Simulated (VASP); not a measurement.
# NaSc (Fd-3m) in VASP: a series of runs

NaSc is run at these levels: PBE; tasks: single point, relaxation of cell and atoms.

Everything below comes from runs of VASP 6.6.1. Logs are shortened: lines on timing, memory, paths and dates and some standing lists are left out, and cuts for length are marked.

### Step 1. The cell of the first run

Symmetry: Fd-3m, No. 227, cubic system. The conventional cell has a = 7.719 Å, b = 7.719 Å, c = 7.719 Å, α = 90.00°, β = 90.00°, γ = 90.00°. Within 4.4 Å of Na (site symmetry -43m) lie 4 Na at 3.34 Å and 10 Sc at 3.34 to 3.86 Å. Sc (site symmetry -43m) has 4 Sc at 3.34 Å and 10 Na at 3.34 to 3.86 Å within 4.4 Å.

### Step 2. Single point, PBE

INCAR

```
SYSTEM = NaSc
ALGO     = Fast           ! electronic algorithm
EDIFF    = 1E-6           ! SCF threshold, eV
ENCUT    = 520            ! plane-wave cutoff, eV
GGA      = PE             ! functional
ISIF     = 2              ! what is computed and relaxed
ISMEAR   = 0              ! smearing method
LASPH    = .TRUE.         ! aspherical terms in the spheres
LCHARG   = .FALSE.        ! write CHGCAR
LREAL    = .FALSE.        ! projectors in reciprocal space
LWAVE    = .FALSE.        ! write WAVECAR
NBANDS   = 26             ! bands
NELM     = 80             ! most SCF steps
PREC     = Accurate       ! precision mode
SIGMA    = 0.1            ! smearing width, eV
```

KPOINTS

```
k-points
0
G
  10 10 10
  0 0 0
```

POSCAR

```
NaSc
1.0
    0.0000000000      3.8596149206      3.8596149206
    3.8596149206      0.0000000000      3.8596149206
    3.8596149206      3.8596149206      0.0000000000
Na Sc
2 2
Direct
    0.0000000000      0.0000000000      0.0000000000
    0.2500000000      0.2500000000      0.2500000000
    0.5000000000      0.5000000000      0.5000000000
    0.7500000000      0.7500000000      0.7500000000
```

Potentials or basis: VASP PAW PBE potentials, release 64 (Na_pv, Sc_sv).

The run is started by

```console
$ cat potpaw_PBE.64/Na_pv/POTCAR potpaw_PBE.64/Sc_sv/POTCAR > POTCAR
$ mpirun -np 1 vasp_std > vasp.out
```

OUTCAR:

```text
SYSTEM = NaSc
   EDIFF = 1E-6
   ENCUT = 520
   GGA = PE
   ISIF = 2
   ISMEAR = 0
   LASPH = .TRUE.
   LREAL = .FALSE.
   NELM = 80
   PREC = Accurate

 ion  position               nearest neighbor table
   1  0.000  0.000  0.000-
   2  0.250  0.250  0.250-
   3  0.500  0.500  0.500-   4 3.34   4 3.34   4 3.34   4 3.34
   4  0.750  0.750  0.750-   3 3.34   3 3.34   3 3.34   3 3.34

  LATTYP: Found a face centered cubic cell.
 ALAT       =     7.7192298412

  Lattice vectors:

 A1 = (   0.0000000000,   3.8596149206,   3.8596149206)
 A2 = (   3.8596149206,   0.0000000000,   3.8596149206)
 A3 = (   3.8596149206,   3.8596149206,   0.0000000000)

Analysis of symmetry for initial positions (statically):
=====================================================================
 Subroutine PRICEL returns:
 Original cell was already a primitive cell.

 Routine SETGRP: Setting up the symmetry group for a
 face centered cubic supercell.

 Subroutine GETGRP returns: Found 48 space group operations
 (whereof 24 operations were pure point group operations)
 out of a pool of 48 trial point group operations.

The static configuration has the point symmetry T_d .
 The point group associated with its full space group is O_h .

Analysis of symmetry for dynamics (positions and initial velocities):
=====================================================================
 Subroutine PRICEL returns:
 Original cell was already a primitive cell.

 Routine SETGRP: Setting up the symmetry group for a
 face centered cubic supercell.

 Subroutine GETGRP returns: Found 48 space group operations
 (whereof 24 operations were pure point group operations)
 out of a pool of 48 trial point group operations.

The dynamic configuration has the point symmetry T_d .
 The point group associated with its full space group is O_h .

 Subroutine INISYM returns: Found 48 space group operations
 (whereof 24 operations are pure point group operations),
 and found     1 'primitive' translations

----------------------------------------------------------------------------------------

                                     Primitive cell

  volume of cell :     114.9905

  direct lattice vectors                    reciprocal lattice vectors
     0.000000000  3.859614921  3.859614921    -0.129546603  0.129546603  0.129546603
     3.859614921  0.000000000  3.859614921     0.129546603 -0.129546603  0.129546603
     3.859614921  3.859614921  0.000000000     0.129546603  0.129546603 -0.129546603

  length of vectors
     5.458319766  5.458319766  5.458319766     0.224381298  0.224381298  0.224381298

  position of ions in fractional coordinates (direct lattice)
     0.000000000  0.000000000  0.000000000
     0.250000000  0.250000000  0.250000000
     0.500000000  0.500000000  0.500000000
     0.750000000  0.750000000  0.750000000

  ion indices of the primitive-cell ions
   primitive index   ion index
                 1           1
                 2           2
                 3           3
                 4           4

----------------------------------------------------------------------------------------

 KPOINTS: k-points

Automatic generation of k-mesh.
 Grid dimensions read from file:
 generate k-points for:   10   10   10

 Generating k-lattice:

  Cartesian coordinates                     Fractional coordinates (reciprocal lattice)
    -0.012954660  0.012954660  0.012954660     0.100000000  0.000000000  0.000000000
     0.012954660 -0.012954660  0.012954660     0.000000000  0.100000000  0.000000000
     0.012954660  0.012954660 -0.012954660     0.000000000  0.000000000  0.100000000

  Length of vectors
     0.022438130  0.022438130  0.022438130

  Shift w.r.t. Gamma in fractional coordinates (k-lattice)
     0.000000000  0.000000000  0.000000000

 Subroutine IBZKPT returns following result:
 ===========================================

 Found     47 irreducible k-points:

 Following reciprocal coordinates:
            Coordinates               Weight
  0.000000  0.000000  0.000000      1.000000
  0.100000  0.000000  0.000000      8.000000
  0.200000  0.000000  0.000000      8.000000
  0.300000  0.000000  0.000000      8.000000
  0.400000  0.000000  0.000000      8.000000
  0.500000  0.000000  0.000000      4.000000
[... 16 lines left out ...]
  0.300000  0.300000  0.000000      6.000000
  0.400000  0.300000  0.000000     24.000000
 [... further k-points ...]
   k-points           NKPTS =     47   k-points in BZ     NKDIM =     47   number of bands    NBANDS=     26
   number of dos      NEDOS =    301   number of ions     NIONS =      4
   total plane-waves  NPLWV =  74088
   dimension x,y,z NGX =    42 NGY =   42 NGZ =   42
   dimension x,y,z NGXF=    84 NGYF=   84 NGZF=   84
   ions per type =               2   2
   NGX,Y,Z   is equivalent  to a cutoff of  12.79, 12.79, 12.79 a.u.
   NGXF,Y,Z  is equivalent  to a cutoff of  25.58, 25.58, 25.58 a.u.
 SYSTEM =  NaSc
   PREC   = accura    normal or accurate (medium, high low for compatibility)
   ISTART =      0    job   : 0-new  1-cont  2-samecut
   ICHARG =      2    charge: 1-file 2-atom 10-const
   ISPIN  =      1    spin polarized calculation?
   LNONCOLLINEAR =      F non collinear calculations
   LSORBIT =      F    spin-orbit coupling
   LASPH  =      T    aspherical Exc in radial PAW
   ENCUT  =  520.0 eV  38.22 Ry    6.18 a.u.  10.15 10.15 10.15*2*pi/ulx,y,z
   NELM   =     80;   NELMIN=  2; NELMDL= -5     # of ELM steps
   EDIFF  = 0.1E-05   stopping-criterion for ELM
   LREAL  =      F    real-space projection
   EDIFFG = 0.1E-04   stopping-criterion for IOM
   NSW    =      0    number of steps for IOM
   IBRION =     -1    ionic relax: 0-MD 1-quasi-New 2-CG
   NFREE  =      0    steps in history (QN), initial steepest desc. (CG)
   ISIF   =      2    stress and relaxation
   ISYM   =      2    0-nonsym 1-usesym 2-fastsym
   POTIM  = 0.5000    time-step for ionic-motion
   TEBEG  =    0.0;   TEEND  =   0.0 temperature during run
   PSTRESS=    0.0 pullay stress
   NELECT =      36.0000    total number of electrons
   NUPDOWN=      -1.0000    fix difference up-down
   EMIN   =  10.00;   EMAX   =-10.00  energy-range for DOS
   EFERMI =   0.00;   METHOD = LEGACY
   ISMEAR =     0;   SIGMA  =   0.10  broadening in eV -4-tet -1-fermi 0-gaus
   EFERMI_NEDOS =   21; number of points for ismear=-14 and -15
   IALGO  =     68    algorithm
   IMIX   =      4    mixing-type and parameters
     AMIX     =   0.40;   BMIX     =  1.00
     AMIX_MAG =   1.60;   BMIX_MAG =  1.00
  volume/ion in A,a.u.               =      28.75       194.00
  Fermi-wavevector in a.u.,A,eV,Ry     =   1.111617  2.100651 16.812603  1.235691
  Thomas-Fermi vector in A             =   2.248182
   LORBIT       =      0    0 simple, 1 ext, 2 COOP (PROOUT), +10 PAW based schemes
   GGA     = PE    functional components
   LHFCALC =     F    Hartree Fock is set to
   AEXX    =    0.0000 exact exchange contribution
   IVDW    =     0    specifies the selected vdW correction
   LEPSILON=     F    determine dielectric tensor
   LRPA    =     F    only Hartree local field effects (RPA)
 non-spin polarized calculation
 RMM-DIIS sequential band-by-band and
 Gauss-broadening in eV      SIGMA  =   0.10
  energy-cutoff  :      520.00
  volume of cell :      114.99
 maximum number of plane-waves:      3119
 NGX is ok and might be reduce to    42

 number of electron      36.0000014 magnetization

 Free energy of the ion-electron system (eV)
  ---------------------------------------------------
  ext. energy  EPLUGINS =         0.00000000
  ---------------------------------------------------
  free energy    TOTEN  =       -12.95050730 eV

  energy without entropy =      -12.92041235  energy(sigma->0) =      -12.93545983

 E-fermi :   1.8816     XC(G=0):  -8.2948

 val. band max:        1.8814783325   @ k =   0.3000   0.2000   0.0000
 cond. band min:       1.8862839455   @ k =  -0.4000   0.2000   0.1000
 fundamental gap:      0.0048056131
 Fermi energy:         1.8815683223

 k-point     1 :       0.0000    0.0000    0.0000
  band No.  band energies     occupation
      1     -48.4330      2.00000
      2     -48.4047      2.00000
      3     -27.0764      2.00000
      4     -27.0764      2.00000
      5     -27.0764      2.00000
      6     -26.9929      2.00000
[... 18 lines left out ...]
     25       4.0493      0.00000
     26       7.4168      0.00000

 k-point     2 :       0.1000    0.0000    0.0000
  band No.  band energies     occupation
      1     -48.4325      2.00000
      2     -48.4052      2.00000
      3     -27.0772      2.00000
      4     -27.0772      2.00000
      5     -27.0760      2.00000
      6     -26.9934      2.00000
[... 18 lines left out ...]
     25       4.0411      0.00000
     26       5.8220      0.00000

 k-point     3 :       0.2000    0.0000    0.0000
  band No.  band energies     occupation
      1     -48.4310      2.00000
      2     -48.4067      2.00000
      3     -27.0794      2.00000
      4     -27.0794      2.00000
      5     -27.0751      2.00000
      6     -26.9946      2.00000
[... 18 lines left out ...]
     25       4.0205      0.00000
     26       5.6204      0.00000

 k-point     4 :       0.3000    0.0000    0.0000
  band No.  band energies     occupation
      1     -48.4289      2.00000
      2     -48.4087      2.00000
      3     -27.0819      2.00000
      4     -27.0819      2.00000
      5     -27.0738      2.00000
      6     -26.9962      2.00000
[... 18 lines left out ...]
     25       3.9380      0.00000
     26       4.3256      0.00000
[... 496 lines left out ...]
      1     -48.4281      2.00000
      2     -48.4096      2.00000
      3     -27.0875      2.00000
      4     -27.0820      2.00000
      5     -27.0677      2.00000
      6     -27.0023      2.00000
[... 18 lines left out ...]
     25       4.0980      0.00000
     26       4.5684      0.00000

 k-point    23 :       0.3000    0.3000    0.0000
  band No.  band energies     occupation
      1     -48.4271      2.00000
      2     -48.4105      2.00000
      3     -27.0877      2.00000
      4     -27.0877      2.00000
      5     -27.0596      2.00000
      6     -27.0105      2.00000
[... 18 lines left out ...]
     25       4.4196      0.00000
     26       4.5111      0.00000

 k-point    24 :       0.4000    0.3000    0.0000
  band No.  band energies     occupation
      1     -48.4251      2.00000
      2     -48.4126      2.00000
      3     -27.0902      2.00000
      4     -27.0896      2.00000
      5     -27.0544      2.00000
      6     -27.0158      2.00000
[... 18 lines left out ...]
     25       4.1439      0.00000
     26       4.2424      0.00000

 [... further k-points ...]

------------------------ aborting loop because EDIFF is reached ----------------------------------------

  FORCE on cell =-STRESS in cart. coord.  units (eV):
  Direction    XX          YY          ZZ          XY          YZ          ZX
  --------------------------------------------------------------------------------------
  -------------------------------------------------------------------------------------
  Total        0.0024212      0.0024212      0.0024212      0.0000000     -0.0000000      0.0000000
  in kB        0.0337354      0.0337354      0.0337354      0.0000000     -0.0000000      0.0000000
  external PRESSURE =       0.0337354 kB  Pullay stress =       0.0000000 kB

 VOLUME and BASIS-vectors are now :
 -----------------------------------------------------------------------------
  energy-cutoff  :      520.00
  volume of cell :      114.99
      direct lattice vectors                 reciprocal lattice vectors
     0.000000000  3.859614921  3.859614921    -0.129546603  0.129546603  0.129546603
     3.859614921  0.000000000  3.859614921     0.129546603 -0.129546603  0.129546603
     3.859614921  3.859614921  0.000000000     0.129546603  0.129546603 -0.129546603

 POSITION                                       TOTAL-FORCE (eV/Angst)
 -----------------------------------------------------------------------------------
      0.00000      0.00000      0.00000         0.000000      0.000000      0.000000
      1.92981      1.92981      1.92981        -0.000000     -0.000000     -0.000000
      3.85961      3.85961      3.85961         0.000000      0.000000      0.000000
      5.78942      5.78942      5.78942        -0.000000     -0.000000     -0.000000
 -----------------------------------------------------------------------------------
    total drift:                               -0.000000     -0.000000      0.000000

  FREE ENERGIE OF THE ION-ELECTRON SYSTEM (eV)
  ---------------------------------------------------
  free  energy   TOTEN  =       -12.9505073039 eV

  energy  without entropy=      -12.9204123497  energy(sigma->0) =      -12.93545983
```

It took 12 min on 1 thread of Intel Xeon 8259CL, shared host; peak memory 0.32 GiB.

Results:

```yaml
Free_energy: -12.9505 eV
Pressure: 0.0 GPa
Band_gap_on_the_k_mesh: zero (bands 18 and 19 overlap by 0.19 eV)
```

[end of part 1 of 2]
